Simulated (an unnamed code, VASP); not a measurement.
# Two plane-wave programs on AlN

```
Al N
1.0
     0.00000    2.01828    2.01828
     2.01828    0.00000    2.01828
     2.01828    2.01828    0.00000
Al N
1 1
Direct
  0.50000 0.50000 0.50000
  0.00000 0.00000 0.00000
```

Change from the starting cell: strained cell.

Alike in both runs: functional LDA; k mesh 10 × 10 × 10; occupations gaussian, width 0.02 eV; no spin polarisation.

The unnamed code relaxed the structure, and its values are those at the end. VASP's run is a single point on that final structure, the one shown.

```csv
,VASP,unnamed code
version,VASP 6.6.1,unnamed code
potentials or method,"VASP PAW LDA potentials, release 64 (Al, N), cutoff 600 eV","scalar-relativistic, plane waves, PAW"
valence electrons in the cell,8,8
```

VASP gave:

- gap on the k mesh at the Fermi level (eV): 4.51
- least direct gap on the mesh (eV): 5.84
- pressure (GPa): -4.6

Question: What did the unnamed code give for the same quantities?

Answer: gap on the k mesh at the Fermi level (eV): 4.52; least direct gap on the mesh (eV): 5.82; pressure (GPa): -5.2.

LDA's correlation is that of Perdew and Zunger in VASP and of Perdew and Wang (1992) in the unnamed code. The unnamed code's warnings: stress scf threshold loose.

Cost of the runs:

|  | unnamed code | VASP |
| --- | --- | --- |
| wall time | 0.63 s | not given |
| run on | 2 threads | 1 core |
| processor | AMD EPYC 7R43 (Zen 3) | Intel Xeon 6975P-C (Granite Rapids) |
| launch command | `dft run input.yaml --threads 2 --pin off --max-ram 6144MiB --backend cpu --events-out ev --progress --plain --runs-dir out` | `mpirun -np 1 vasp_std > vasp.out` |

Each time is that of a single run on a host shared with other jobs, which can slow it. The unnamed code's time covers its whole relaxation. The unnamed code was a development build.
